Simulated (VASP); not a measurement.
# SiC (P3m1) in VASP: single point with PBE

Aim: the single point of SiC with PBE.

Program: VASP 6.6.1. These are calculated values, not measurements. Logs are shortened: lines on timing, memory, paths and dates and some standing lists are left out, and cuts for length are marked.

**1. The cell of the first run**

The structure is trigonal, space group P3m1 (No. 156). The conventional cell has a = 6.146 Å, b = 6.146 Å, c = 10.053 Å, α = 90.00°, β = 90.00°, γ = 120.00°. Si (site symmetry 3m) has 4 C at 1.85 to 1.99 Å within 2.5 Å. Within 2.5 Å of Si (site symmetry 3m) lie 4 C at 1.88 Å. Si (site symmetry m) has 4 C at 1.88 Å within 2.5 Å. Si (site symmetry m) has 4 C at 1.88 Å within 2.5 Å. Si (site symmetry m) has 4 C at 1.88 Å within 2.5 Å. Si (site symmetry m) has 4 C at 1.88 Å within 2.5 Å. Within 2.5 Å of Si (site symmetry 3m) lie 4 C at 1.88 Å. Si (site symmetry 3m) has 4 C at 1.88 Å within 2.5 Å.

**2. Single point, PBE**

File INCAR:

```
SYSTEM = SiC
PREC     = Accurate       ! precision mode
ENCUT    = 600            ! plane-wave cutoff, eV
EDIFF    = 1E-6           ! SCF threshold, eV
ISMEAR   = 0              ! smearing method
SIGMA    = 0.01           ! smearing width, eV
LREAL    = Auto         
LASPH    = .True.         ! aspherical terms in the spheres
NELM     = 120            ! most SCF steps
ALGO     = Normal         ! electronic algorithm
ISIF     = 2              ! what is computed and relaxed
LWAVE    = .False.        ! write WAVECAR
LCHARG   = .True.         ! write CHGCAR
GGA      = PE             ! functional
LELF     = .True.         ! ELF
LVHAR    = .True.       
NBANDS   = 86             ! bands
GGA_COMPAT= .False.
```

File KPOINTS:

```
Automatic mesh
0
Gamma
  4 4 3
  0 0 0
```

File POSCAR:

```
SiC
1.0
    6.1460000000      0.0000000000      0.0000000000
   -3.0730000000      5.3225921317      0.0000000000
    0.0000000000      0.0000000000     10.0530000000
Si C
16 16
Direct
    0.0000000000      0.0000000000      0.1975000000
    0.0000000000      0.0000000000      0.6875000000
    0.1666666667      0.3333333333      0.4375000000
    0.3333333333      0.1666666667      0.9375000000
    0.0000000000      0.5000000000      0.1875000000
    0.0000000000      0.5000000000      0.6875000000
    0.1666666667      0.8333333333      0.4375000000
    0.3333333333      0.6666666667      0.9375000000
    0.5000000000      0.0000000000      0.1875000000
    0.5000000000      0.0000000000      0.6875000000
    0.6666666667      0.3333333333      0.4375000000
    0.8333333333      0.1666666667      0.9375000000
    0.5000000000      0.5000000000      0.1875000000
    0.5000000000      0.5000000000      0.6875000000
    0.6666666667      0.8333333333      0.4375000000
    0.8333333333      0.6666666667      0.9375000000
    0.0000000000      0.0000000000      0.0000000000
    0.0000000000      0.0000000000      0.5000000000
    0.1666666667      0.3333333333      0.2500000000
    0.3333333333      0.1666666667      0.7500000000
    0.0000000000      0.5000000000      0.0000000000
    0.0000000000      0.5000000000      0.5000000000
    0.1666666667      0.8333333333      0.2500000000
    0.3333333333      0.6666666667      0.7500000000
    0.5000000000      0.0000000000      0.0000000000
    0.5000000000      0.0000000000      0.5000000000
    0.6666666667      0.3333333333      0.2500000000
    0.8333333333      0.1666666667      0.7500000000
    0.5000000000      0.5000000000      0.0000000000
    0.5000000000      0.5000000000      0.5000000000
    0.6666666667      0.8333333333      0.2500000000
    0.8333333333      0.6666666667      0.7500000000
```

Potentials or basis: VASP PAW PBE potentials, release 64 (Si, C).

The run is started by

```bash
> cat potpaw_PBE.64/Si/POTCAR potpaw_PBE.64/C/POTCAR > POTCAR
> mpirun -np 1 vasp_std > vasp.out
```

OUTCAR:

```text
SYSTEM = SiC
   PREC = Accurate
   ENCUT = 600
   EDIFF = 1E-6
   ISMEAR = 0
   LREAL = Auto
   LASPH = .True.
   NELM = 120
   ISIF = 2
   GGA = PE

 ion  position               nearest neighbor table
   1  0.000  0.000  0.197-  31 1.85  19 1.85  23 1.85  17 1.99  15 2.99   3 2.99   7 2.99   9 3.07
                             9 3.07   5 3.07   5 3.07  13 3.07  13 3.07
   2  0.000  0.000  0.688-  20 1.88  32 1.88  28 1.88  18 1.88  10 3.07  10 3.07  14 3.07   6 3.07
                             6 3.07  14 3.07  15 3.08   4 3.08  16 3.08   3 3.08   7 3.08  12 3.08
   3  0.167  0.333  0.438-  30 1.88  18 1.88  22 1.88  19 1.88   1 2.99  11 3.07  11 3.07  15 3.07
                             7 3.07   7 3.07  15 3.07  13 3.08  14 3.08   2 3.08   5 3.08   6 3.08
   4  0.333  0.167  0.938-  17 1.88  29 1.88  25 1.88  20 1.88  12 3.07  12 3.07  16 3.07   8 3.07
                             8 3.07  16 3.07   2 3.08  13 3.08  14 3.08  10 3.08   9 3.08
   5  0.000  0.500  0.188-  27 1.88  23 1.88  19 1.88  21 1.88  13 3.07  13 3.07   9 3.07   9 3.07
                             1 3.07   1 3.07   8 3.08  11 3.08   7 3.08  12 3.08  16 3.08   3 3.08
   6  0.000  0.500  0.688-  24 1.88  28 1.88  32 1.88  22 1.88  14 3.07  14 3.07   2 3.07   2 3.07
                            10 3.07  10 3.07   8 3.08  11 3.08   7 3.08  12 3.08  16 3.08   3 3.08
   7  0.167  0.833  0.438-  26 1.88  22 1.88  18 1.88  23 1.88   1 2.99  15 3.07  15 3.07   3 3.07
                             3 3.07  11 3.07  11 3.07  10 3.08   9 3.08   6 3.08   5 3.08   2 3.08
   8  0.333  0.667  0.938-  21 1.88  25 1.88  29 1.88  24 1.88  16 3.07  16 3.07   4 3.07   4 3.07
                            12 3.07  12 3.07   6 3.08   5 3.08  10 3.08   9 3.08  13 3.08  14 3.08
   9  0.500  0.000  0.188-  23 1.88  27 1.88  31 1.88  25 1.88   5 3.07  13 3.07  13 3.07   5 3.07
                             1 3.07   1 3.07   7 3.08  12 3.08  11 3.08   8 3.08  15 3.08   4 3.08
  10  0.500  0.000  0.688-  28 1.88  24 1.88  20 1.88  26 1.88   2 3.07   2 3.07  14 3.07  14 3.07
[... 15 lines left out ...]
  19  0.167  0.333  0.250-   1 1.85  13 1.88   5 1.88   3 1.88
  20  0.333  0.167  0.750-   2 1.88  14 1.88  10 1.88   4 1.88
  21  0.000  0.500  0.000-   8 1.88  12 1.88  16 1.88   5 1.88
  22  0.000  0.500  0.500-  11 1.88   7 1.88   3 1.88   6 1.88
[... 8 lines left out ...]
  31  0.667  0.833  0.250-   1 1.85  13 1.88   9 1.88  15 1.88
  32  0.833  0.667  0.750-  14 1.88   2 1.88   6 1.88  16 1.88

  LATTYP: Found a hexagonal cell.
 ALAT       =     6.1460000000
 C/A-ratio  =     1.6356980150

  Lattice vectors:

 A1 = (   6.1460000000,   0.0000000000,   0.0000000000)
 A2 = (  -3.0730000000,   5.3225921317,   0.0000000000)
 A3 = (   0.0000000000,   0.0000000000,  10.0530000000)

Analysis of symmetry for initial positions (statically):
=====================================================================
 Subroutine PRICEL returns:
 Original cell was already a primitive cell.

 Routine SETGRP: Setting up the symmetry group for a
 hexagonal supercell.

 Subroutine GETGRP returns: Found  6 space group operations
 (whereof  6 operations were pure point group operations)
 out of a pool of 24 trial point group operations.

The static configuration has the point symmetry C_3v.

Analysis of symmetry for dynamics (positions and initial velocities):
=====================================================================
 Subroutine PRICEL returns:
 Original cell was already a primitive cell.

 Routine SETGRP: Setting up the symmetry group for a
 hexagonal supercell.

 Subroutine GETGRP returns: Found  6 space group operations
 (whereof  6 operations were pure point group operations)
 out of a pool of 24 trial point group operations.

The dynamic configuration has the point symmetry C_3v.

 Subroutine INISYM returns: Found  6 space group operations
 (whereof  6 operations are pure point group operations),
 and found     1 'primitive' translations

----------------------------------------------------------------------------------------

                                     Primitive cell

  volume of cell :     328.8603

  direct lattice vectors                    reciprocal lattice vectors
     6.146000000  0.000000000  0.000000000     0.162707452  0.093939191  0.000000000
    -3.073000000  5.322592132  0.000000000     0.000000000  0.187878382  0.000000000
     0.000000000  0.000000000 10.053000000     0.000000000  0.000000000  0.099472794

  length of vectors
     6.146000000  6.146000000 10.053000000     0.187878382  0.187878382  0.099472794

  position of ions in fractional coordinates (direct lattice)
     0.000000000  0.000000000  0.197500000
     0.000000000  0.000000000  0.687500000
     0.166666667  0.333333333  0.437500000
     0.333333333  0.166666667  0.937500000
     0.000000000  0.500000000  0.187500000
     0.000000000  0.500000000  0.687500000
[... 24 lines left out ...]
     0.666666667  0.833333333  0.250000000
     0.833333333  0.666666667  0.750000000

  ion indices of the primitive-cell ions
   primitive index   ion index
                 1           1
                 2           2
                 3           3
                 4           4
                 5           5
                 6           6
[... 24 lines left out ...]
                31          31
                32          32

----------------------------------------------------------------------------------------

 KPOINTS: Automatic mesh

Automatic generation of k-mesh.
 Grid dimensions read from file:
 generate k-points for:    4    4    3

 Generating k-lattice:

  Cartesian coordinates                     Fractional coordinates (reciprocal lattice)
     0.040676863  0.023484798  0.000000000     0.250000000  0.000000000  0.000000000
     0.000000000  0.046969596  0.000000000     0.000000000  0.250000000  0.000000000
     0.000000000  0.000000000  0.033157598     0.000000000  0.000000000  0.333333333

  Length of vectors
     0.046969596  0.046969596  0.033157598

  Shift w.r.t. Gamma in fractional coordinates (k-lattice)
     0.000000000  0.000000000  0.000000000

 Subroutine IBZKPT returns following result:
 ===========================================

 Found      9 irreducible k-points:

 Following reciprocal coordinates:
            Coordinates               Weight
  0.000000  0.000000  0.000000      1.000000
  0.250000  0.000000  0.000000      6.000000
  0.500000  0.000000  0.000000      3.000000
  0.250000  0.250000  0.000000      6.000000
  0.000000  0.000000  0.333333      2.000000
  0.250000  0.000000  0.333333      6.000000
  0.000000  0.250000  0.333333      6.000000
  0.500000  0.000000  0.333333      6.000000
  0.250000  0.250000  0.333333     12.000000
   k-points           NKPTS =      9   k-points in BZ     NKDIM =      9   number of bands    NBANDS=     86
   number of dos      NEDOS =    301   number of ions     NIONS =     32
   total plane-waves  NPLWV = 200000
   dimension x,y,z NGX =    50 NGY =   50 NGZ =   80
   dimension x,y,z NGXF=   100 NGYF=  100 NGZF=  160
   ions per type =              16  16
   NGX,Y,Z   is equivalent  to a cutoff of  13.52, 13.52, 13.23 a.u.
   NGXF,Y,Z  is equivalent  to a cutoff of  27.05, 27.05, 26.46 a.u.
 SYSTEM =  SiC
   PREC   = accura    normal or accurate (medium, high low for compatibility)
   ISTART =      0    job   : 0-new  1-cont  2-samecut
   ICHARG =      2    charge: 1-file 2-atom 10-const
   ISPIN  =      1    spin polarized calculation?
   LNONCOLLINEAR =      F non collinear calculations
   LSORBIT =      F    spin-orbit coupling
   LASPH  =      T    aspherical Exc in radial PAW
   ENCUT  =  600.0 eV  44.10 Ry    6.64 a.u.  12.28 12.28 20.08*2*pi/ulx,y,z
   NELM   =    120;   NELMIN=  2; NELMDL= -5     # of ELM steps
   EDIFF  = 0.1E-05   stopping-criterion for ELM
   LREAL  =      T    real-space projection
   EDIFFG = 0.1E-04   stopping-criterion for IOM
   NSW    =      0    number of steps for IOM
   IBRION =     -1    ionic relax: 0-MD 1-quasi-New 2-CG
   NFREE  =      0    steps in history (QN), initial steepest desc. (CG)
   ISIF   =      2    stress and relaxation
   ISYM   =      2    0-nonsym 1-usesym 2-fastsym
   POTIM  = 0.5000    time-step for ionic-motion
   TEBEG  =    0.0;   TEEND  =   0.0 temperature during run
   PSTRESS=    0.0 pullay stress
   NELECT =     128.0000    total number of electrons
   NUPDOWN=      -1.0000    fix difference up-down
   EMIN   =  10.00;   EMAX   =-10.00  energy-range for DOS
   EFERMI =   0.00;   METHOD = LEGACY
   ISMEAR =     0;   SIGMA  =   0.01  broadening in eV -4-tet -1-fermi 0-gaus
   EFERMI_NEDOS =   21; number of points for ismear=-14 and -15
   IALGO  =     38    algorithm
   IMIX   =      4    mixing-type and parameters
     AMIX     =   0.40;   BMIX     =  1.00
     AMIX_MAG =   1.60;   BMIX_MAG =  1.00
  volume/ion in A,a.u.               =      10.28        69.35
  Fermi-wavevector in a.u.,A,eV,Ry     =   1.195293  2.258776 19.438986  1.428725
  Thomas-Fermi vector in A             =   2.331262
   LORBIT       =      0    0 simple, 1 ext, 2 COOP (PROOUT), +10 PAW based schemes
   GGA     = PE    functional components
   LHFCALC =     F    Hartree Fock is set to
   AEXX    =    0.0000 exact exchange contribution
   IVDW    =     0    specifies the selected vdW correction
   LEPSILON=     F    determine dielectric tensor
   LRPA    =     F    only Hartree local field effects (RPA)
 non-spin polarized calculation
 Gauss-broadening in eV      SIGMA  =   0.01
  energy-cutoff  :      600.00
  volume of cell :      328.86
 maximum number of plane-waves:     11020
 NGX is ok and might be reduce to    50

 number of electron     128.0000010 magnetization

 Free energy of the ion-electron system (eV)
  ---------------------------------------------------
  ext. energy  EPLUGINS =         0.00000000
  ---------------------------------------------------
  free energy    TOTEN  =      -240.79719290 eV

  energy without entropy =     -240.79719290  energy(sigma->0) =     -240.79719290

 E-fermi :   8.3077     XC(G=0): -11.3821

 val. band max:        8.2522521830   @ k =   0.0000   0.0000   0.0000
 cond. band min:      10.4399321636   @ k =   0.0000   0.0000   0.0000
 fundamental gap:      2.1876799806
 Fermi energy:         8.3076953885

 k-point     1 :       0.0000    0.0000    0.0000
  band No.  band energies     occupation
      1      -7.2934      2.00000
      2      -6.1243      2.00000
      3      -6.0424      2.00000
      4      -3.8689      2.00000
      5      -3.8689      2.00000
      6      -3.8512      2.00000
[... 700 lines left out ...]
     75      13.9198      0.00000
     76      14.1070      0.00000
 [bands above 76 left out]

------------------------ aborting loop because EDIFF is reached ----------------------------------------

  FORCE on cell =-STRESS in cart. coord.  units (eV):
  Direction    XX          YY          ZZ          XY          YZ          ZX
  --------------------------------------------------------------------------------------
  -------------------------------------------------------------------------------------
  Total        9.3593419      9.3593419      9.4992414     -0.0000000      0.0000000      0.0000000
  in kB       45.5978609     45.5978609     46.2794383     -0.0000000      0.0000000      0.0000000
  external PRESSURE =      45.8250534 kB  Pullay stress =       0.0000000 kB

 VOLUME and BASIS-vectors are now :
 -----------------------------------------------------------------------------
  energy-cutoff  :      600.00
  volume of cell :      328.86
      direct lattice vectors                 reciprocal lattice vectors
     6.146000000  0.000000000  0.000000000     0.162707452  0.093939191  0.000000000
    -3.073000000  5.322592132  0.000000000     0.000000000  0.187878382  0.000000000
     0.000000000  0.000000000 10.053000000     0.000000000  0.000000000  0.099472794

 POSITION                                       TOTAL-FORCE (eV/Angst)
 -----------------------------------------------------------------------------------
      0.00000      0.00000      1.98547         0.000000      0.000000     -2.198332
      0.00000      0.00000      6.91144         0.000000      0.000000      0.214087
      0.00000      1.77420      4.39819         0.000000      0.172878      0.176970
      1.53650      0.88710      9.42469        -0.198436     -0.114567      0.189238
     -1.53650      2.66130      1.88494        -0.090167     -0.052058     -0.092450
     -1.53650      2.66130      6.91144        -0.022544     -0.013016      0.114575
[... 24 lines left out ...]
      1.53650      4.43549      2.51325        -0.268638     -0.155098      0.214925
      3.07300      3.54839      7.53975         0.000000     -0.031075     -0.227105
 -----------------------------------------------------------------------------------
    total drift:                               -0.000000     -0.000000      0.007940

  FREE ENERGIE OF THE ION-ELECTRON SYSTEM (eV)
  ---------------------------------------------------
  free  energy   TOTEN  =      -240.7971928965 eV

  energy  without entropy=     -240.7971928965  energy(sigma->0) =     -240.79719290
```

Run time: 12 min. Hardware: 1 thread of Oxide Virtual Turin-like, shared host; peak memory 0.51 GiB.

What came out:

| Property | Result |
| --- | --- |
| Free energy | -240.7972 eV |
| Pressure | 4.6 GPa |
| Largest force | 2.198 eV/Å |
| Band gap on the k mesh | 2.19 eV |

Forces on the atoms (eV/Å):
```
Si   0.000  0.000 -2.198
Si   0.000  0.000  0.214
Si   0.000  0.173  0.177
Si  -0.198 -0.115  0.189
Si  -0.090 -0.052 -0.092
Si  -0.023 -0.013  0.115
Si   0.150 -0.086  0.177
Si   0.000  0.000  0.060
Si   0.000  0.104 -0.092
Si   0.000  0.026  0.115
Si   0.000  0.000  0.085
Si   0.198 -0.115  0.189
Si   0.090 -0.052 -0.092
Si   0.023 -0.013  0.115
Si  -0.150 -0.086  0.177
Si   0.000  0.229  0.189
C    0.000  0.000  0.773
C    0.000  0.000 -0.063
C    0.000  0.310  0.215
C    0.027  0.016 -0.227
C    0.002  0.001  0.077
C   -0.004 -0.003  0.022
C    0.269 -0.155  0.215
C    0.000  0.000 -0.182
C    0.000 -0.002  0.077
C    0.000  0.005  0.022
C    0.000  0.000 -0.113
C   -0.027  0.016 -0.227
C   -0.002  0.001  0.077
C    0.004 -0.003  0.022
C   -0.269 -0.155  0.215
C    0.000 -0.031 -0.227
```

Caveat: the cell stands under pressure; forces of over 1 eV/Å act on the atoms, so gaps and moduli don't describe the material at rest.
